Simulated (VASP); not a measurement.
# Si8C7 (P1) in VASP: single point with HSE06

Aim: the single point of Si8C7 with HSE06.

Program: VASP 6.6.1. These are calculated values, not measurements. Logs are shortened: lines on timing, memory, paths and dates and some standing lists are left out, and cuts for length are marked.

### 1 The cell of the first run

The typed cell holds 15 atoms: a = 8.720 Å, b = 4.360 Å, c = 4.360 Å, α = 90.00°, β = 90.00°, γ = 90.00°.

### 2 Single point, HSE06

The input, POSCAR:

```
Si8C7
1.0
    8.7200000000      0.0000000000      0.0000000000
    0.0000000000      4.3600000000      0.0000000000
    0.0000000000      0.0000000000      4.3600000000
Si C
8 7
Direct
    0.1334900000      0.0703630000      0.2298910000
    0.1358430000      0.5591940000      0.7255050000
    0.3869520000      0.0656280000      0.7270240000
    0.3900460000      0.5683580000      0.2366300000
    0.6393850000      0.0684070000      0.2260470000
    0.6343940000      0.5681350000      0.7408960000
    0.8865520000      0.0749280000      0.7385640000
    0.8832830000      0.5760890000      0.2254950000
    0.2579200000      0.3287900000      0.4728020000
    0.2561340000      0.8120290000      0.9840760000
    0.5078200000      0.3240710000      0.9882030000
    0.5162360000      0.8107620000      0.4725500000
    0.7692070000      0.3292740000      0.4711450000
    0.0087790000      0.3123630000      0.9846510000
    0.0145900000      0.8156340000      0.4840440000
```

The input, INCAR.step1:

```
SYSTEM = Si8C7
ALGO = Normal ; EDIFF = 1E-5
ENCUT = 520 ; GGA = PE
GGA_COMPAT = .FALSE. ; ISIF = 2
ISMEAR = 0 ; LASPH = .TRUE.
LCHARG = .FALSE. ; LREAL = .FALSE.
LWAVE = .TRUE. ; NBANDS = 43
NELM = 120 ; PREC = Accurate
SIGMA = 0.01
```

The input, INCAR.step2:

```
SYSTEM = Si8C7
ALGO = Normal ; EDIFF = 1E-6
ENCUT = 520 ; GGA = PE
GGA_COMPAT = .FALSE. ; HFSCREEN = 0.2079
ISIF = 2 ; ISMEAR = 0
ISTART = 1 ; LASPH = .TRUE.
LCHARG = .FALSE. ; LHFCALC = .TRUE.
LREAL = .FALSE. ; LWAVE = .FALSE.
NBANDS = 43 ; NELM = 120
PREC = Accurate ; PRECFOCK = Fast
SIGMA = 0.01
```

The input, KPOINTS:

```
k-points
0
G
  1 1 1
  0 0 0
```

Potentials or basis: VASP PAW PBE potentials, release 64 (Si, C).

Run with:

```bash
> cat potpaw_PBE.64/Si/POTCAR potpaw_PBE.64/C/POTCAR > POTCAR
> cp INCAR.step1 INCAR
> mpirun -np 1 vasp_gam > vasp.out
> cp INCAR.step2 INCAR
> mpirun -np 1 vasp_gam > vasp.out
```

OUTCAR:

```text
SYSTEM = Si8C7
   EDIFF = 1E-6
   ENCUT = 520
   GGA = PE
   HFSCREEN = 0.2079
   ISIF = 2
   ISMEAR = 0
   ISTART = 1
   LASPH = .TRUE.
   LHFCALC = .TRUE.
   LREAL = .FALSE.
   NELM = 120
   PREC = Accurate
   PRECFOCK = Fast

 ion  position               nearest neighbor table
   1  0.133  0.070  0.230-  14 1.85  15 1.88  10 1.89   9 1.89   2 3.04   7 3.04   2 3.06   8 3.07
                             7 3.09   3 3.10   8 3.10   2 3.10   3 3.11   4 3.12   4 3.13   2 3.13
   2  0.136  0.559  0.726-   9 1.83  15 1.86  10 1.89  14 1.91   7 3.03   1 3.04   1 3.06   3 3.07
                             4 3.08   8 3.10   8 3.10   1 3.10   3 3.11   7 3.13   1 3.13   4 3.14
   3  0.387  0.066  0.727-  11 1.92  12 1.93  10 1.94   9 1.95   4 3.05   6 3.06   4 3.06   2 3.07
                             6 3.08   5 3.10   1 3.10   5 3.10   4 3.10   2 3.11   1 3.11   4 3.12
   4  0.390  0.568  0.237-  11 1.83  12 1.84   9 1.87  10 1.92   6 3.04   3 3.05   6 3.06   3 3.06
                             2 3.08   5 3.08   5 3.08   3 3.10   1 3.12   3 3.12   1 3.13   2 3.14
   5  0.639  0.068  0.226-  12 1.89  11 1.91  13 1.93   8 3.02   7 3.03   6 3.04   6 3.04   8 3.07
                             4 3.08   4 3.08   3 3.10   3 3.10   7 3.10   6 3.13   6 3.13
   6  0.634  0.568  0.741-  11 1.87  12 1.88  13 1.96   8 3.03   4 3.04   5 3.04   5 3.04   3 3.06
                             4 3.06   7 3.08   3 3.08   7 3.12   8 3.12   5 3.13   5 3.13
   7  0.887  0.075  0.739-  14 1.83  13 1.91  15 1.94   5 3.03   2 3.03   1 3.04   8 3.04   8 3.05
                             6 3.08   1 3.09   5 3.10   6 3.12   8 3.12   8 3.13   2 3.13
   8  0.883  0.576  0.225-  13 1.82  14 1.90  15 1.92   5 3.02   6 3.03   7 3.04   7 3.05   1 3.07
                             5 3.07   2 3.10   2 3.10   1 3.10   7 3.12   6 3.12   7 3.13
   9  0.258  0.329  0.473-   2 1.83   4 1.87   1 1.89   3 1.95
  10  0.256  0.812  0.984-   1 1.89   2 1.89   4 1.92   3 1.94
  11  0.508  0.324  0.988-   4 1.83   6 1.87   5 1.91   3 1.92
  12  0.516  0.811  0.473-   4 1.84   6 1.88   5 1.89   3 1.93
  13  0.769  0.329  0.471-   8 1.82   7 1.91   5 1.93   6 1.96
  14  0.009  0.312  0.985-   7 1.83   1 1.85   8 1.90   2 1.91
  15  0.015  0.816  0.484-   2 1.86   1 1.88   8 1.92   7 1.94

  LATTYP: Found a simple tetragonal cell.
 ALAT       =     4.3600000000
 C/A-ratio  =     2.0000000000

  Lattice vectors:

 A1 = (   0.0000000000,   4.3600000000,   0.0000000000)
 A2 = (   0.0000000000,   0.0000000000,   4.3600000000)
 A3 = (   8.7200000000,   0.0000000000,   0.0000000000)

Analysis of symmetry for initial positions (statically):
=====================================================================
 Subroutine PRICEL returns:
 Original cell was already a primitive cell.

 Routine SETGRP: Setting up the symmetry group for a
 simple tetragonal supercell.

 Subroutine GETGRP returns: Found  1 space group operations
 (whereof  1 operations were pure point group operations)
 out of a pool of 16 trial point group operations.

The static configuration has the point symmetry C_1 .

Analysis of symmetry for dynamics (positions and initial velocities):
=====================================================================
 Subroutine PRICEL returns:
 Original cell was already a primitive cell.

 Routine SETGRP: Setting up the symmetry group for a
 simple tetragonal supercell.

 Subroutine GETGRP returns: Found  1 space group operations
 (whereof  1 operations were pure point group operations)
 out of a pool of 16 trial point group operations.

The dynamic configuration has the point symmetry C_1 .

 Subroutine INISYM returns: Found  1 space group operations
 (whereof  1 operations are pure point group operations),
 and found     1 'primitive' translations

----------------------------------------------------------------------------------------

                                     Primitive cell

  volume of cell :     165.7637

  direct lattice vectors                    reciprocal lattice vectors
     8.720000000  0.000000000  0.000000000     0.114678899  0.000000000  0.000000000
     0.000000000  4.360000000  0.000000000     0.000000000  0.229357798  0.000000000
     0.000000000  0.000000000  4.360000000     0.000000000  0.000000000  0.229357798

  length of vectors
     8.720000000  4.360000000  4.360000000     0.114678899  0.229357798  0.229357798

  position of ions in fractional coordinates (direct lattice)
     0.133490000  0.070363000  0.229891000
     0.135843000  0.559194000  0.725505000
     0.386952000  0.065628000  0.727024000
[... 56 lines left out ...]

 Following reciprocal coordinates:
            Coordinates               Weight
  0.000000  0.000000  0.000000      1.000000
   k-points           NKPTS =      1   k-points in BZ     NKDIM =      1   number of bands    NBANDS=     43
   number of dos      NEDOS =    301   number of ions     NIONS =     15
   total plane-waves  NPLWV =  71680
   dimension x,y,z NGX =    70 NGY =   32 NGZ =   32
   dimension x,y,z NGXF=   140 NGYF=   64 NGZF=   64
   ions per type =               8   7
   NGX,Y,Z   is equivalent  to a cutoff of  13.35, 12.20, 12.20 a.u.
   NGXF,Y,Z  is equivalent  to a cutoff of  26.69, 24.40, 24.40 a.u.
 SYSTEM =  Si8C7
   PREC   = accura    normal or accurate (medium, high low for compatibility)
   ISTART =      1    job   : 0-new  1-cont  2-samecut
   ICHARG =      0    charge: 1-file 2-atom 10-const
   ISPIN  =      1    spin polarized calculation?
   LNONCOLLINEAR =      F non collinear calculations
   LSORBIT =      F    spin-orbit coupling
   LASPH  =      T    aspherical Exc in radial PAW
   ENCUT  =  520.0 eV  38.22 Ry    6.18 a.u.  16.21  8.11  8.11*2*pi/ulx,y,z
   NELM   =    120;   NELMIN=  2; NELMDL=  0     # of ELM steps
   EDIFF  = 0.1E-05   stopping-criterion for ELM
   LREAL  =      F    real-space projection
   EDIFFG = 0.1E-04   stopping-criterion for IOM
   NSW    =      0    number of steps for IOM
   IBRION =     -1    ionic relax: 0-MD 1-quasi-New 2-CG
   NFREE  =      0    steps in history (QN), initial steepest desc. (CG)
   ISIF   =      2    stress and relaxation
   ISYM   =      3    0-nonsym 1-usesym 2-fastsym
   POTIM  = 0.5000    time-step for ionic-motion
   TEBEG  =    0.0;   TEEND  =   0.0 temperature during run
   PSTRESS=    0.0 pullay stress
   NELECT =      60.0000    total number of electrons
   NUPDOWN=      -1.0000    fix difference up-down
   EMIN   =  10.00;   EMAX   =-10.00  energy-range for DOS
   EFERMI =   0.00;   METHOD = LEGACY
   ISMEAR =     0;   SIGMA  =   0.01  broadening in eV -4-tet -1-fermi 0-gaus
   EFERMI_NEDOS =   21; number of points for ismear=-14 and -15
   IALGO  =     38    algorithm
   IMIX   =      1    mixing-type and parameters
     AMIX     =   0.40;   BMIX     =  1.00
     AMIX_MAG =   1.60;   BMIX_MAG =  1.00
  volume/ion in A,a.u.               =      11.05        74.58
  Fermi-wavevector in a.u.,A,eV,Ry     =   1.166708  2.204758 18.520346  1.361207
  Thomas-Fermi vector in A             =   2.303217
   LORBIT       =      0    0 simple, 1 ext, 2 COOP (PROOUT), +10 PAW based schemes
   GGA     = PE    functional components
   LHFCALC =     T    Hartree Fock is set to
   PRECFOCK=fast      Normal, Fast or Accurate (Low or Medium for compatibility)
   ENCUT4O =  -1.0   cutoff for four orbital integrals eV
   NKREDX  =     1    reduce k-point grid by
   NKREDY  =     1    reduce k-point grid by
   NKREDZ  =     1    reduce k-point grid by
   AEXX    =    0.2500 exact exchange contribution
   HFSCREEN=    0.2079 screening length (either q_TF or 0.3 A-1)
   HFSCREENC=   0.2079 screening length for correlation (either q_TF or 0.3 A-1)
   ENCUTFOCK=  -1.0 apply spherical cutoff to Coloumb kernel
   IVDW    =     0    specifies the selected vdW correction
   LEPSILON=     F    determine dielectric tensor
   LRPA    =     F    only Hartree local field effects (RPA)
 non-spin polarized calculation
 Gauss-broadening in eV      SIGMA  =   0.01
  energy-cutoff  :      520.00
  volume of cell :      165.76
 maximum number of plane-waves:      2223
 NGX is ok and might be reduce to    70

 number of electron      60.0000007 magnetization

 Free energy of the ion-electron system (eV)
  ---------------------------------------------------
  ext. energy  EPLUGINS =         0.00000000
  ---------------------------------------------------
  free energy    TOTEN  =      -119.49934663 eV

  energy without entropy =     -119.49934663  energy(sigma->0) =     -119.49934663

 E-fermi :   8.9459     XC(G=0):  -9.2065

 val. band max:        8.8988644370   @ k =   0.0000   0.0000   0.0000
 cond. band min:       9.4008523656   @ k =   0.0000   0.0000   0.0000
 fundamental gap:      0.5019879286
 Fermi energy:         8.9459299765

 k-point     1 :       0.0000    0.0000    0.0000
  band No.  band energies     occupation
      1      -9.5267      2.00000
      2      -8.0738      2.00000
      3      -7.5721      2.00000
      4      -4.6191      2.00000
      5      -4.5067      2.00000
      6      -4.1678      2.00000
[... 34 lines left out ...]
     41      13.5891      0.00000
     42      14.5436      0.00000
 [bands above 42 left out]

------------------------ aborting loop because EDIFF is reached ----------------------------------------

  FORCE on cell =-STRESS in cart. coord.  units (eV):
  Direction    XX          YY          ZZ          XY          YZ          ZX
  --------------------------------------------------------------------------------------
  -------------------------------------------------------------------------------------
  Total      -26.6373467     12.8048361      9.1466667      2.6965368     -0.7243198      0.8590005
  in kB     -257.4613741    123.7642298     88.4064543     26.0631837     -7.0008614      8.3026077
  external PRESSURE =     -15.0968967 kB  Pullay stress =       0.0000000 kB

 VOLUME and BASIS-vectors are now :
 -----------------------------------------------------------------------------
  energy-cutoff  :      520.00
  volume of cell :      165.76
      direct lattice vectors                 reciprocal lattice vectors
     8.720000000  0.000000000  0.000000000     0.114678899  0.000000000  0.000000000
     0.000000000  4.360000000  0.000000000     0.000000000  0.229357798  0.000000000
     0.000000000  0.000000000  4.360000000     0.000000000  0.000000000  0.229357798

 POSITION                                       TOTAL-FORCE (eV/Angst)
 -----------------------------------------------------------------------------------
      1.16403      0.30678      1.00232         2.059085     -0.384914      1.023254
      1.18455      2.43809      3.16320         1.483636      0.770389      0.105593
      3.37422      0.28614      3.16982        -2.022149      0.364757     -0.193933
      3.40120      2.47804      1.03171        -2.625159      0.143046     -0.251251
      5.57544      0.29825      0.98556        -1.510489      0.593301      0.554985
      5.53192      2.47707      3.23031        -1.619987     -0.770952     -0.702436
      7.73073      0.32669      3.22014         1.965922     -0.731309     -1.645822
      7.70223      2.51175      0.98316         2.619960      0.721226      0.590817
      2.24906      1.43352      2.06142         0.820854     -1.314614      0.448286
      2.23349      3.54045      4.29057         0.521771      0.200060     -0.312125
      4.42819      1.41295      4.30857        -0.118280     -1.139349     -0.906758
      4.50158      3.53492      2.06032         2.098832      0.922726      0.731947
      6.70749      1.43563      2.05419        -1.714437     -0.871403      0.649200
      0.07655      1.36190      4.29308        -2.238857      0.977723     -0.286730
      0.12722      3.55616      2.11043         0.279297      0.519311      0.194971
 -----------------------------------------------------------------------------------
    total drift:                               -0.000612      0.002049      0.001292

  FREE ENERGIE OF THE ION-ELECTRON SYSTEM (eV)
  ---------------------------------------------------
  free  energy   TOTEN  =      -119.4993466284 eV

  energy  without entropy=     -119.4993466284  energy(sigma->0) =     -119.49934663
```

Wall time 4.7 min (1 thread of Intel Xeon 8259CL, shared host); peak memory 0.34 GiB.

What came out:

| Property | Result |
| --- | --- |
| Free energy | -119.4993 eV |
| Pressure | -1.5 GPa |
| Largest force | 2.781 eV/Å |

Forces on the atoms (eV/Å):
```
Si   2.059 -0.385  1.023
Si   1.484  0.770  0.106
Si  -2.022  0.365 -0.194
Si  -2.625  0.143 -0.251
Si  -1.510  0.593  0.555
Si  -1.620 -0.771 -0.702
Si   1.966 -0.731 -1.646
Si   2.620  0.721  0.591
C    0.821 -1.315  0.448
C    0.522  0.200 -0.312
C   -0.118 -1.139 -0.907
C    2.099  0.923  0.732
C   -1.714 -0.871  0.649
C   -2.239  0.978 -0.287
C    0.279  0.519  0.195
```

Stress tensor (GPa, compression positive):
```
-25.75   2.61   0.83
  2.61  12.38  -0.70
  0.83  -0.70   8.84
```

Caveat: the k points lie up to 1.44 Å⁻¹ apart, too coarse for converged energies, forces and pressures; the PAW data sets were made with another functional, which shifts forces and pressure a little.
